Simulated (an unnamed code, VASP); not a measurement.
## One calculation of InGa3N4, two programs

The input INCAR:

```
PREC = Accurate
ENCUT = 600
EDIFF = 1E-6
ISMEAR = 0
SIGMA = 0.1
LREAL = False
LASPH = True
NELM = 100
ALGO = Normal
ISIF = 3
LWAVE = False
LCHARG = False
GGA = PE
IBRION = 2
NSW = 100
EDIFFG = -0.01
```

KPOINTS

```
Automatic mesh
0
Gamma
  12 12 4
```

POSCAR

```
InGa3N4
1.0
    3.1278709078      0.0000000000      0.0000000000
    0.0000000000      3.1278709078      0.0000000000
    0.0000000000      0.0000000000      8.7629938682
In Ga N
1 3 4
Direct
    0.5000000000      0.5000000000      0.5000000000
    0.0000000000      0.0000000000      0.2351419173
    0.0000000000      0.0000000000      0.7648580827
    0.5000000000      0.5000000000      0.0000000000
    0.0000000000      0.0000000000      0.0000000000
    0.5000000000      0.5000000000      0.2344888323
    0.0000000000      0.0000000000      0.5000000000
    0.5000000000      0.5000000000      0.7655111677
```

Input for the unnamed code:

```yaml
crystal:
  lattice:
    - [3.1278709078, 0.0, 0.0]
    - [0.0, 3.1278709078, 0.0]
    - [0.0, 0.0, 8.7629938682]
  atoms:
    - { symbol: In, position: [0.5, 0.5, 0.5] }
    - { symbol: Ga, position: [0.0, 0.0, 0.2351419173] }
    - { symbol: Ga, position: [0.0, 0.0, 0.7648580827] }
    - { symbol: Ga, position: [0.5, 0.5, 0.0] }
    - { symbol: "N", position: [0.0, 0.0, 0.0] }
    - { symbol: "N", position: [0.5, 0.5, 0.2344888323] }
    - { symbol: "N", position: [0.0, 0.0, 0.5] }
    - { symbol: "N", position: [0.5, 0.5, 0.7655111677] }
basis:
  ecutwfc: 420
kpoints:
  mp_grid: { grid: [12, 12, 4] }
hamiltonian:
  xc: pbe
scf:
  occupations: { method: gaussian, width: 0.1 }
output:
  forces: true
  stress: true
  eigenvalues: true
relax:
  adjacent_minimum: "off"
  f_tol: 0.01
  max_steps: 80
  cell: { stress_tol: 0.05 }
```

Alike in both runs: task relaxation of cell and atoms; functional PBE; k mesh 12 × 12 × 4; occupations gaussian, width 0.1 eV; no spin polarisation.

|  | VASP | unnamed code |
| --- | --- | --- |
| version | VASP 6.6.1 | unnamed code |
| potentials or method | VASP PAW PBE potentials, release 64 (In_d, Ga_d, N), cutoff 600 eV | scalar-relativistic, plane waves, PAW |
| valence electrons in the cell | 72 | 72 |

VASP gave:

| Property | Result |
| --- | --- |
| gap on the k mesh at the Fermi level, each at its own relaxed structure (eV) | none |
| relaxed volume (Å³/atom) | 10.72 |
| relaxed length of the cell vector where the two differ most (Å) | 3.129 |

Q: Which values does the unnamed code return?

A: gap on the k mesh at the Fermi level, each at its own relaxed structure (eV): none; relaxed volume (Å³/atom): 10.70; relaxed length of the cell vector where the two differ most (Å): 3.126.

A gap of «none» marks a metal or a gap that the smearing closes.

Run times:

- unnamed code: 69 s of wall time on 1 thread of an Intel Xeon Platinum 8259CL (Skylake/Cascade Lake), started by `dft run input.yaml --threads 1 --pin off --max-ram 2560MiB --backend cpu --events-out ev --progress --plain --runs-dir out`.

Each run was timed once on a shared host, so it is rough. The unnamed code's time covers its whole relaxation, of 4 steps. The unnamed code was a development build.
